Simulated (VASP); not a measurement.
# Co (P6_3/mmc) in VASP: single point with PBE

Aim: the single point of Co with PBE.

Everything below comes from runs of VASP 6.6.1. Logs are shortened: lines on timing, memory, paths and dates and some standing lists are left out, and cuts for length are marked.

### Step 1. The cell of the first run

The structure is hexagonal, space group P6_3/mmc (No. 194). The conventional cell has a = 2.501 Å, b = 2.501 Å, c = 4.059 Å, α = 90.00°, β = 90.00°, γ = 120.00°. Within 3.3 Å of Co (site symmetry -6m2) lie 12 Co at 2.49 to 2.50 Å.

### Step 2. Single point, PBE, non-collinear spin, typed start

Input file INCAR:

```
SYSTEM = Co
PREC     = Accurate       ! precision mode
ENCUT    = 600            ! plane-wave cutoff, eV
EDIFF    = 1E-6           ! SCF threshold, eV
ISMEAR   = 0              ! smearing method
SIGMA    = 0.1            ! smearing width, eV
LREAL    = .False.        ! projectors in reciprocal space
LASPH    = .True.         ! aspherical terms in the spheres
NELM     = 200            ! most SCF steps
ALGO     = Normal         ! electronic algorithm
ISIF     = 2              ! what is computed and relaxed
LWAVE    = .False.        ! write WAVECAR
LCHARG   = .True.         ! write CHGCAR
LNONCOLLINEAR= .True.         ! non-collinear magnetism
MAGMOM   = 0 0 1.8 0 0 1.8 ! initial moments
LORBIT   = 11             ! projections on sites
LMAXMIX  = 4              ! l up to which the mixer works
GGA      = PE             ! functional
LVHAR    = .True.       
NBANDS   = 30             ! bands
GGA_COMPAT= .False.
```

Input file KPOINTS:

```
regular mesh
0
Gamma
  4 4 2
  0 0 0
```

Input file POSCAR:

```
Co
1.0
    2.5009372900      0.0000000000      0.0000000000
   -1.2504686450      2.1658752261      0.0000000000
    0.0000000000      0.0000000000      4.0591598855
Co
2
Direct
    0.3333333330      0.6666666670      0.2500000000
    0.6666666670      0.3333333330      0.7500000000
```

Potentials or basis: VASP PAW PBE potentials, release 64 (Co).

Launch:

```console
$ cat potpaw_PBE.64/Co/POTCAR > POTCAR
$ mpirun -np 1 vasp_ncl > vasp.out
```

OUTCAR:

```text
SYSTEM = Co
   PREC = Accurate
   ENCUT = 600
   EDIFF = 1E-6
   ISMEAR = 0
   LREAL = .False.
   LASPH = .True.
   NELM = 200
   ISIF = 2
   LNONCOLLINEAR = .True.
   LORBIT = 11
   GGA = PE

 ion  position               nearest neighbor table
   1  0.333  0.667  0.250-   2 2.49   2 2.49   2 2.49   2 2.49   2 2.49   2 2.49
   2  0.667  0.333  0.750-   1 2.49   1 2.49   1 2.49   1 2.49   1 2.49   1 2.49

  LATTYP: Found a hexagonal cell.
 ALAT       =     2.5009372900
 C/A-ratio  =     1.6230554447

  Lattice vectors:

 A1 = (   2.5009372900,   0.0000000000,   0.0000000000)
 A2 = (  -1.2504686450,   2.1658752261,   0.0000000000)
 A3 = (   0.0000000000,   0.0000000000,   4.0591598855)

Analysis of symmetry for initial positions (statically):
=====================================================================
 Subroutine PRICEL returns:
 Original cell was already a primitive cell.

 Routine SETGRP: Setting up the symmetry group for a
 hexagonal supercell.

 Subroutine GETGRP returns: Found 24 space group operations
 (whereof 12 operations were pure point group operations)
 out of a pool of 24 trial point group operations.

The static configuration has the point symmetry D_3d.
 The point group associated with its full space group is D_6h.

Analysis of symmetry for dynamics (positions and initial velocities):
=====================================================================
 Subroutine PRICEL returns:
 Original cell was already a primitive cell.

 Routine SETGRP: Setting up the symmetry group for a
 hexagonal supercell.

 Subroutine GETGRP returns: Found 24 space group operations
 (whereof 12 operations were pure point group operations)
 out of a pool of 24 trial point group operations.

The dynamic configuration has the point symmetry D_3d.
 The point group associated with its full space group is D_6h.

Analysis of structural, dynamic, and magnetic symmetry:
=====================================================================
 Subroutine PRICEL returns:
 Original cell was already a primitive cell.

 Routine SETGRP: Setting up the symmetry group for a
 hexagonal supercell.

 Subroutine GETGRP returns: Found 12 space group operations
 (whereof  6 operations were pure point group operations)
 out of a pool of 24 trial point group operations.

The overall configuration has the point symmetry S_6 .
 The point group associated with its full space group is C_6h.

 Subroutine INISYM returns: Found 12 space group operations
 (whereof  6 operations are pure point group operations),
 and found     1 'primitive' translations

----------------------------------------------------------------------------------------

                                     Primitive cell

  volume of cell :      21.9873

  direct lattice vectors                    reciprocal lattice vectors
     2.500937290  0.000000000  0.000000000     0.399850090  0.230853557  0.000000000
    -1.250468645  2.165875226  0.000000000     0.000000000  0.461707114  0.000000000
     0.000000000  0.000000000  4.059159885     0.000000000  0.000000000  0.246356396

  length of vectors
     2.500937290  2.500937290  4.059159885     0.461707114  0.461707114  0.246356396

  position of ions in fractional coordinates (direct lattice)
     0.333333333  0.666666667  0.250000000
     0.666666667  0.333333333  0.750000000

  ion indices of the primitive-cell ions
   primitive index   ion index
                 1           1
                 2           2

----------------------------------------------------------------------------------------

 KPOINTS: regular mesh

Automatic generation of k-mesh.
 Grid dimensions read from file:
 generate k-points for:    4    4    2

 Generating k-lattice:

  Cartesian coordinates                     Fractional coordinates (reciprocal lattice)
     0.099962522  0.057713389  0.000000000     0.250000000  0.000000000  0.000000000
     0.000000000  0.115426779  0.000000000     0.000000000  0.250000000  0.000000000
     0.000000000  0.000000000  0.123178198     0.000000000  0.000000000  0.500000000

  Length of vectors
     0.115426778  0.115426779  0.123178198

  Shift w.r.t. Gamma in fractional coordinates (k-lattice)
     0.000000000  0.000000000  0.000000000

 Subroutine IBZKPT returns following result:
 ===========================================

 Found      8 irreducible k-points:

 Following reciprocal coordinates:
            Coordinates               Weight
  0.000000  0.000000  0.000000      1.000000
  0.250000  0.000000  0.000000      6.000000
  0.500000  0.000000  0.000000      3.000000
  0.250000  0.250000  0.000000      6.000000
  0.000000  0.000000  0.500000      1.000000
  0.250000  0.000000  0.500000      6.000000
  0.500000  0.000000  0.500000      3.000000
  0.250000  0.250000  0.500000      6.000000
   k-points           NKPTS =      8   k-points in BZ     NKDIM =      8   number of bands    NBANDS=     30
   number of dos      NEDOS =    301   number of ions     NIONS =      2
   total plane-waves  NPLWV =  12800
   dimension x,y,z NGX =    20 NGY =   20 NGZ =   32
   dimension x,y,z NGXF=    40 NGYF=   40 NGZF=   64
   ions per type =               2
   NGX,Y,Z   is equivalent  to a cutoff of  13.29, 13.29, 13.11 a.u.
   NGXF,Y,Z  is equivalent  to a cutoff of  26.59, 26.59, 26.21 a.u.
 SYSTEM =  Co
   PREC   = accura    normal or accurate (medium, high low for compatibility)
   ISTART =      0    job   : 0-new  1-cont  2-samecut
   ICHARG =      2    charge: 1-file 2-atom 10-const
   ISPIN  =      1    spin polarized calculation?
   LNONCOLLINEAR =      T non collinear calculations
   LSORBIT =      F    spin-orbit coupling
   LASPH  =      T    aspherical Exc in radial PAW
   ENCUT  =  600.0 eV  44.10 Ry    6.64 a.u.   4.99  4.99  8.11*2*pi/ulx,y,z
   NELM   =    200;   NELMIN=  2; NELMDL= -5     # of ELM steps
   EDIFF  = 0.1E-05   stopping-criterion for ELM
   LREAL  =      F    real-space projection
   EDIFFG = 0.1E-04   stopping-criterion for IOM
   NSW    =      0    number of steps for IOM
   IBRION =     -1    ionic relax: 0-MD 1-quasi-New 2-CG
   NFREE  =      0    steps in history (QN), initial steepest desc. (CG)
   ISIF   =      2    stress and relaxation
   ISYM   =      2    0-nonsym 1-usesym 2-fastsym
   POTIM  = 0.5000    time-step for ionic-motion
   TEBEG  =    0.0;   TEEND  =   0.0 temperature during run
   PSTRESS=    0.0 pullay stress
   NELECT =      18.0000    total number of electrons
   NUPDOWN=      -1.0000    fix difference up-down
   EMIN   =  10.00;   EMAX   =-10.00  energy-range for DOS
   EFERMI =   0.00;   METHOD = LEGACY
   ISMEAR =     0;   SIGMA  =   0.10  broadening in eV -4-tet -1-fermi 0-gaus
   EFERMI_NEDOS =   21; number of points for ismear=-14 and -15
   IALGO  =     38    algorithm
   IMIX   =      4    mixing-type and parameters
     AMIX     =   0.40;   BMIX     =  1.00
     AMIX_MAG =   1.60;   BMIX_MAG =  1.00
  volume/ion in A,a.u.               =      10.99        74.19
  Fermi-wavevector in a.u.,A,eV,Ry     =   1.531469  2.894057 31.911066  2.345397
  Thomas-Fermi vector in A             =   2.638809
   LORBIT       =     11    0 simple, 1 ext, 2 COOP (PROOUT), +10 PAW based schemes
   GGA     = PE    functional components
   LHFCALC =     F    Hartree Fock is set to
   AEXX    =    0.0000 exact exchange contribution
   IVDW    =     0    specifies the selected vdW correction
   LEPSILON=     F    determine dielectric tensor
   LRPA    =     F    only Hartree local field effects (RPA)
 Gauss-broadening in eV      SIGMA  =   0.10
  energy-cutoff  :      600.00
  volume of cell :       21.99
 maximum number of plane-waves:      1482
 NGX is ok and might be reduce to    20

 number of electron      17.9999996 magnetization       0.0000000      0.0000000      3.3734861

 number of electron      17.9999996 magnetization      -0.0000000     -0.0000000      3.3736629

 number of electron      17.9999996 magnetization       0.0000000     -0.0000000      3.3736762

 Free energy of the ion-electron system (eV)
  ---------------------------------------------------
  ext. energy  EPLUGINS =         0.00000000
  ---------------------------------------------------
  free energy    TOTEN  =       -14.04095441 eV

  energy without entropy =      -14.03112004  energy(sigma->0) =      -14.03603722

 E-fermi :  10.0917     XC(G=0): -13.3183

 val. band max:       10.0056896283   @ k =   0.0000   0.0000   0.0000
 cond. band min:      10.1056067076   @ k =   0.5000   0.0000   0.5000
 fundamental gap:      0.0999170793
 Fermi energy:        10.0916718431

 k-point     1 :       0.0000    0.0000    0.0000
  band No.  band energies     occupation
      1       1.2188      1.00000
      2       1.2588      1.00000
      3       4.9866      1.00000
      4       6.0235      1.00000
      5       7.4557      1.00000
      6       7.5249      1.00000
[... 22 lines left out ...]
     29      34.4463      0.00000
     30      34.4463      0.00000
[... 200 lines left out ...]
  band No.  band energies     occupation
      1       5.7882      1.00000
      2       5.7882      1.00000
      3       6.7822      1.00000
      4       6.7822      1.00000
      5       6.8054      1.00000
      6       6.8054      1.00000
[... 22 lines left out ...]
     29      21.4626      0.00000
     30      21.4626      0.00000

------------------------ aborting loop because EDIFF is reached ----------------------------------------

  FORCE on cell =-STRESS in cart. coord.  units (eV):
  Direction    XX          YY          ZZ          XY          YZ          ZX
  --------------------------------------------------------------------------------------
  -------------------------------------------------------------------------------------
  Total       -0.4082519     -0.4082519      0.0992125      0.0000002      0.0000000      0.0000000
  in kB      -29.7485933    -29.7485933      7.2294410      0.0000156      0.0000000      0.0000000
  external PRESSURE =     -17.4225819 kB  Pullay stress =       0.0000000 kB

 VOLUME and BASIS-vectors are now :
 -----------------------------------------------------------------------------
  energy-cutoff  :      600.00
  volume of cell :       21.99
      direct lattice vectors                 reciprocal lattice vectors
     2.500937290  0.000000000  0.000000000     0.399850090  0.230853557  0.000000000
    -1.250468645  2.165875226  0.000000000     0.000000000  0.461707114  0.000000000
     0.000000000  0.000000000  4.059159885     0.000000000  0.000000000  0.246356396

 POSITION                                       TOTAL-FORCE (eV/Angst)
 -----------------------------------------------------------------------------------
     -0.00000      1.44392      1.01479        -0.000000      0.000000      0.000000
      1.25047      0.72196      3.04437         0.000000     -0.000000     -0.000000
 -----------------------------------------------------------------------------------
    total drift:                               -0.000000      0.000000     -0.000000

  FREE ENERGIE OF THE ION-ELECTRON SYSTEM (eV)
  ---------------------------------------------------
  free  energy   TOTEN  =       -14.0409544098 eV

  energy  without entropy=      -14.0311200381  energy(sigma->0) =      -14.03603722

 total charge

# of ion       s       p       d       tot
------------------------------------------
    1        0.487   0.495   7.270   8.252
    2        0.487   0.495   7.270   8.252
--------------------------------------------------
tot          0.974   0.990  14.541  16.505

 magnetization (x)

# of ion       s       p       d       tot
------------------------------------------
    1        0.000   0.000   0.000   0.000
    2       -0.000   0.000   0.000   0.000
--------------------------------------------------
tot         -0.000   0.000   0.000   0.000

 magnetization (y)

# of ion       s       p       d       tot
------------------------------------------
    1        0.000  -0.000  -0.000  -0.000
    2        0.000   0.000  -0.000  -0.000
--------------------------------------------------
tot          0.000  -0.000  -0.000  -0.000

 magnetization (z)

# of ion       s       p       d       tot
------------------------------------------
    1       -0.011  -0.036   1.747   1.700
    2       -0.011  -0.036   1.747   1.700
--------------------------------------------------
tot         -0.022  -0.072   3.494   3.399
```

It took 46 s on 1 thread of Intel Xeon 8481C, shared host; peak memory 0.2 GiB.

What came out:

* Free energy: -14.0410 eV
* Pressure: -1.7 GPa
* Band gap on the k mesh: zero (bands 18 and 19 overlap by 2.17 eV)
* Net moment: 3.37 μB per cell
* Valence electrons inside the program's atomic spheres: Co 8.25

Stress tensor (GPa, compression positive):
```
-2.97  0.00  0.00
 0.00 -2.97  0.00
 0.00  0.00  0.72
```

Levels at points of the mesh, in eV from the Fermi level:
```csv
k point,band 14,band 15,band 16,band 17,band 18,band 19,band 20,band 21,band 22,band 23
"(0.00, 0.00, 0.00)",-0.83,-0.78,-0.78,-0.54,-0.54,-0.14,-0.14,-0.09,-0.09,1.10
"(0.50, 0.00, 0.00)",-0.70,-0.57,-0.56,-0.50,1.22,1.25,1.34,1.38,2.59,3.24
"(0.00, 0.00, 0.50)",-1.10,-1.10,-1.10,-0.95,-0.95,-0.95,-0.95,0.76,0.76,0.76
"(0.50, 0.00, 0.50)",-0.62,0.01,0.01,0.34,0.34,1.32,1.32,1.55,1.55,2.23
```

Moments on the atoms (μB; x, y, z):
```
Co  0.00 0.00 1.70
Co  0.00 0.00 1.70
```

Caveat: the k points lie up to 0.77 Å⁻¹ apart, too coarse for converged energies and pressures of a metal.

The gap in the log of VASP goes by the Fermi energy; the results here count the filled bands.